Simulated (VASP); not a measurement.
# Be2ZnSO3 (Cm) in VASP: relaxation of cell and atoms with PBE

Aim: the relaxation of cell and atoms of Be2ZnSO3 with PBE.

All numbers are computed with VASP 6.6.1; they aren't measurements. Logs are shortened: lines on timing, memory, paths and dates and some standing lists are left out, and cuts for length are marked.

### 1 The cell of the first run

Symmetry: Cm, No. 8, monoclinic system. The conventional cell has a = 5.288 Å, b = 6.700 Å, c = 5.703 Å, α = 90.00°, β = 104.35°, γ = 90.00°. Within 2.1 Å of Be (site symmetry 1) lie 3 O at 1.55 to 1.66 Å. Zn (site symmetry m) has 2 O at 1.93 Å and 1 S at 2.26 Å within 2.6 Å. S (site symmetry m) has 1 O at 1.71 Å and 1 Zn at 2.26 Å within 2.3 Å. O (site symmetry 1) has 2 Be at 1.55 Å and 1 Zn at 1.93 Å within 2.1 Å. O (site symmetry m) has 2 Be at 1.66 Å and 1 S at 1.71 Å within 2.2 Å.

### 2 Relaxation of cell and atoms, PBE

INCAR reads:

```
SYSTEM = Be2ZnSO3
PREC = Accurate ; ENCUT = 600
EDIFF = 1E-6 ; ISMEAR = 0
SIGMA = 0.01 ; LREAL = .False.
LASPH = .True. ; NELM = 60
ALGO = Normal ; ISIF = 3
LWAVE = .False. ; LCHARG = .False.
GGA = PE ; IBRION = 2
NSW = 80 ; EDIFFG = -0.001
```

KPOINTS reads:

```
Automatic mesh
0
Gamma
  6 6 4
  0 0 0
```

POSCAR reads:

```
Be2ZnSO3
1.0
    2.6437679447     -3.3499005848     -0.0239744761
    2.6437679447      3.3499005848     -0.0239744761
   -1.3635812231      0.0000000000      5.5373640428
Be Zn S O
2 1 1 3
Direct
    0.4171026532      0.0113105341      0.5476563931
    0.0113105341      0.4171026532      0.5476563931
    0.6609629349      0.6609629349      0.8804560029
    0.7807983778      0.7807983778      0.2896333038
    0.7269772097      0.2882992171      0.6751999077
    0.2882992171      0.7269772097      0.6751999077
    0.1145490731      0.1145490731      0.3841980916
```

Potentials or basis: VASP PAW PBE potentials, release 64 (Be, Zn, S, O).

Run with:

```sh
$ cat potpaw_PBE.64/Be/POTCAR potpaw_PBE.64/Zn/POTCAR potpaw_PBE.64/S/POTCAR potpaw_PBE.64/O/POTCAR > POTCAR
$ mpirun -np 1 vasp_std > vasp.out
```

OUTCAR:

```text
SYSTEM = Be2ZnSO3
   PREC = Accurate
   ENCUT = 600
   EDIFF = 1E-6
   ISMEAR = 0
   LREAL = .False.
   LASPH = .True.
   NELM = 60
   ISIF = 3
   GGA = PE
   IBRION = 2
   NSW = 80
   EDIFFG = -0.001

 ion  position               nearest neighbor table
   1  0.417  0.011  0.548-   6 1.55   5 1.55   7 1.66   4 2.55
   2  0.011  0.417  0.548-   5 1.55   6 1.55   7 1.66   4 2.55
   3  0.661  0.661  0.880-   5 1.93   6 1.93   4 2.26
   4  0.781  0.781  0.290-   7 1.71   3 2.26   1 2.55   2 2.55
   5  0.727  0.288  0.675-   2 1.55   1 1.55   3 1.93
   6  0.288  0.727  0.675-   1 1.55   2 1.55   3 1.93
   7  0.115  0.115  0.384-   1 1.66   2 1.66   4 1.71

  LATTYP: Found a base centered monoclinic cell.
 ALAT       =     5.2877532926
 B/A-ratio  =     1.2670411797
 C/A-ratio  =     1.0784891935
 COS(beta)  =    -0.2479030189

  Lattice vectors:

 A1 = (   2.6437679447,  -3.3499005848,  -0.0239744761)
 A2 = (   2.6437679447,   3.3499005848,  -0.0239744761)
 A3 = (  -1.3635812231,   0.0000000000,   5.5373640428)

Analysis of symmetry for initial positions (statically):
=====================================================================
 Subroutine PRICEL returns:
 Original cell was already a primitive cell.

 Routine SETGRP: Setting up the symmetry group for a
 base centered monoclinic supercell.

 Subroutine GETGRP returns: Found  2 space group operations
 (whereof  2 operations were pure point group operations)
 out of a pool of  4 trial point group operations.

The static configuration has the point symmetry C_1h.

Analysis of symmetry for dynamics (positions and initial velocities):
=====================================================================
 Subroutine PRICEL returns:
 Original cell was already a primitive cell.

 Routine SETGRP: Setting up the symmetry group for a
 base centered monoclinic supercell.

 Subroutine GETGRP returns: Found  2 space group operations
 (whereof  2 operations were pure point group operations)
 out of a pool of  4 trial point group operations.

The dynamic configuration has the point symmetry C_1h.

 Subroutine INISYM returns: Found  2 space group operations
 (whereof  2 operations are pure point group operations),
 and found     1 'primitive' translations

----------------------------------------------------------------------------------------

[... 123 lines left out ...]
  volume/ion in A,a.u.               =      13.98        94.34
  Fermi-wavevector in a.u.,A,eV,Ry     =   1.214942  2.295908 20.083356  1.476085
  Thomas-Fermi vector in A             =   2.350346
   LORBIT       =      0    0 simple, 1 ext, 2 COOP (PROOUT), +10 PAW based schemes
   GGA     = PE    functional components
   LHFCALC =     F    Hartree Fock is set to
   AEXX    =    0.0000 exact exchange contribution
   IVDW    =     0    specifies the selected vdW correction
   LEPSILON=     F    determine dielectric tensor
   LRPA    =     F    only Hartree local field effects (RPA)
 conjugate gradient relaxation of ions
 non-spin polarized calculation
 Gauss-broadening in eV      SIGMA  =   0.01
  energy-cutoff  :      600.00
  volume of cell :       97.86
 maximum number of plane-waves:      3289
 NGX is ok and might be reduce to    36

--------------------------------------- Ionic step        1  -------------------------------------------

 number of electron      40.0000011 magnetization

 Free energy of the ion-electron system (eV)
  ---------------------------------------------------
  ext. energy  EPLUGINS =         0.00000000
  ---------------------------------------------------
  free energy    TOTEN  =       -39.22557421 eV

  energy without entropy =      -39.22557421  energy(sigma->0) =      -39.22557421

------------------------ aborting loop because EDIFF is reached ----------------------------------------

  FORCE on cell =-STRESS in cart. coord.  units (eV):
  Direction    XX          YY          ZZ          XY          YZ          ZX
  --------------------------------------------------------------------------------------
  -------------------------------------------------------------------------------------
  Total       -0.1273303      0.1473148      0.0421638      0.0000000      0.0000000      0.0196440
  in kB       -2.0846107      2.4117903      0.6902926      0.0000000      0.0000000      0.3216051
  external PRESSURE =       0.3391574 kB  Pullay stress =       0.0000000 kB
[... 104 lines left out ...]
  FREE ENERGIE OF THE ION-ELECTRON SYSTEM (eV)
  ---------------------------------------------------
  free  energy   TOTEN  =       -39.2262186066 eV

  energy  without entropy=      -39.2262186066  energy(sigma->0) =      -39.22621861

[... ionic steps 4 to 46 ...]

--------------------------------------- Ionic step       47  -------------------------------------------

 number of electron      40.0000007 magnetization

------------------------ aborting loop because EDIFF is reached ----------------------------------------
[... 77 lines left out ...]
--------------------------------------- Ionic step       49  -------------------------------------------

 number of electron      40.0000007 magnetization

 Free energy of the ion-electron system (eV)
  ---------------------------------------------------
  ext. energy  EPLUGINS =         0.00000000
  ---------------------------------------------------
  free energy    TOTEN  =       -39.22639243 eV

  energy without entropy =      -39.22639243  energy(sigma->0) =      -39.22639243

 E-fermi :   0.9889     XC(G=0):  -8.8252

 val. band max:        0.9233191374   @ k =  -0.3333  -0.3333   0.2500
 cond. band min:       3.4555481030   @ k =   0.1667   0.1667   0.0000
 fundamental gap:      2.5322289656
 Fermi energy:         0.9888820985

 k-point     1 :       0.0000    0.0000    0.0000
  band No.  band energies     occupation
      1     -18.7721      2.00000
      2     -16.6917      2.00000
      3     -16.0690      2.00000
      4     -10.5177      2.00000
      5      -5.2531      2.00000
      6      -5.0163      2.00000
[... 637 lines left out ...]
     23       7.2882      0.00000
     24       7.8002      0.00000

 [... further k-points ...]

------------------------ aborting loop because EDIFF is reached ----------------------------------------

  FORCE on cell =-STRESS in cart. coord.  units (eV):
  Direction    XX          YY          ZZ          XY          YZ          ZX
  --------------------------------------------------------------------------------------
  -------------------------------------------------------------------------------------
  Total       -0.0032445      0.0006778     -0.0017119      0.0000000      0.0000000     -0.0011657
  in kB       -0.0531680      0.0111077     -0.0280534      0.0000000      0.0000000     -0.0191035
  external PRESSURE =      -0.0233712 kB  Pullay stress =       0.0000000 kB
[... 22 lines left out ...]
  FREE ENERGIE OF THE ION-ELECTRON SYSTEM (eV)
  ---------------------------------------------------
  free  energy   TOTEN  =       -39.2263924345 eV

  energy  without entropy=      -39.2263924345  energy(sigma->0) =      -39.22639243

 reached required accuracy - stopping structural energy minimisation
```

CONTCAR:

```text
Be2ZnSO3
   1.00000000000000
     2.6426912301092691   -3.3502618249921232   -0.0169435261529171
     2.6426912301092691    3.3502618249921232   -0.0169435261529171
    -1.3483605056016099    0.0000000000000000    5.5300164190701695
  Be              Zn              S               O
     2     1     1     3
Direct
     0.4164074717839814    0.0114321480320402    0.5477877946667975
     0.0114321480320402    0.4164074717839814    0.5477877946667975
     0.6627064646412208    0.6627064646412208    0.8805875391888007
     0.7819856860390760    0.7819856860390760    0.2896427926395698
     0.7262103285123757    0.2868002706644702    0.6751651808328957
     0.2868002706644702    0.7262103285123757    0.6751651808328957
     0.1144576302268271    0.1144576302268271    0.3838637170722330

  0.00000000E+00  0.00000000E+00  0.00000000E+00
  0.00000000E+00  0.00000000E+00  0.00000000E+00
  0.00000000E+00  0.00000000E+00  0.00000000E+00
  0.00000000E+00  0.00000000E+00  0.00000000E+00
  0.00000000E+00  0.00000000E+00  0.00000000E+00
  0.00000000E+00  0.00000000E+00  0.00000000E+00
  0.00000000E+00  0.00000000E+00  0.00000000E+00
```

Wall time 18 min (1 thread of Intel Xeon 8481C, shared host); peak memory 0.35 GiB.

Results:

- Free energy: -39.2264 eV
- Relaxed volume: 13.97 Å³/atom
- Relaxed cell: a = 4.267 Å, b = 4.267 Å, c = 5.692 Å, α = 98.66°, β = 98.66°, γ = 103.47°
- Space group after relaxing (to 0.1 Å): Cm (No. 8)
- Energy gained by relaxing: 0.1 meV/atom
- Ionic steps: 49
- Pressure after relaxing: 0.0 GPa
- Band gap on the k mesh: 2.53 eV (least direct gap 2.73 eV)

The path:
```tsv
step	energy change (eV)	largest force (eV/Å)	pressure (GPa)	volume (Å³)
1	0.0000	0.0988	0.03	97.86
3	-0.0006	0.0282	0.06	97.89
5	-0.0007	0.0134	-0.03	97.94
7	-0.0007	0.0095	-0.02	97.92
9	-0.0007	0.0081	0.02	97.88
11	-0.0008	0.0124	-0.02	97.89
13	-0.0008	0.0133	0.00	97.87
15	-0.0008	0.0087	-0.01	97.84
17	-0.0008	0.0102	0.01	97.79
19	-0.0008	0.0049	0.04	97.76
21	-0.0008	0.0038	-0.02	97.78
23	-0.0008	0.0049	-0.02	97.78
25	-0.0008	0.0032	-0.03	97.79
27	-0.0008	0.0019	0.00	97.78
29	-0.0008	0.0021	0.00	97.78
31	-0.0008	0.0040	0.00	97.77
33	-0.0008	0.0026	0.01	97.77
35	-0.0008	0.0014	-0.01	97.77
37	-0.0008	0.0026	0.00	97.77
39	-0.0008	0.0027	0.01	97.77
41	-0.0008	0.0006	-0.01	97.77
43	-0.0008	0.0020	0.00	97.77
45	-0.0008	0.0013	-0.01	97.77
47	-0.0008	0.0013	-0.01	97.77
49	-0.0008	0.0005	0.00	97.77
```

Final structure:
```
CELL_PARAMETERS angstrom
2.64269 -3.35026 -0.01694
2.64269 3.35026 -0.01694
-1.34836 0.00000 5.53002
ATOMIC_POSITIONS crystal
Be 0.41641 0.01143 0.54779
Be 0.01143 0.41641 0.54779
Zn 0.66271 0.66271 0.88059
S 0.78199 0.78199 0.28964
O 0.72621 0.28680 0.67517
O 0.28680 0.72621 0.67517
O 0.11446 0.11446 0.38386
```

Levels at points of the mesh, in eV from the valence-band top:
| k point | band 17 | band 18 | band 19 | band 20 | band 21 | band 22 | band 23 | band 24 |
| --- | --- | --- | --- | --- | --- | --- | --- | --- |
| (0.00, 0.00, 0.00) | -2.05 | -1.46 | -0.37 | -0.33 | 2.71 | 4.11 | 5.85 | 6.75 |
| (0.50, 0.00, 0.00) | -2.18 | -1.57 | -0.62 | -0.19 | 2.95 | 4.35 | 6.28 | 7.03 |
| (0.50, 0.50, 0.00) | -2.05 | -0.78 | -0.76 | -0.45 | 3.37 | 5.19 | 7.38 | 7.43 |
| (0.00, 0.00, 0.50) | -1.74 | -1.42 | -1.32 | -0.89 | 3.71 | 4.83 | 6.19 | 6.63 |
| (0.50, 0.00, 0.50) | -1.85 | -1.09 | -0.66 | -0.25 | 3.18 | 5.20 | 5.55 | 6.98 |
| (0.50, 0.50, 0.50) | -1.73 | -0.79 | -0.72 | -0.06 | 3.55 | 5.06 | 5.87 | 6.80 |
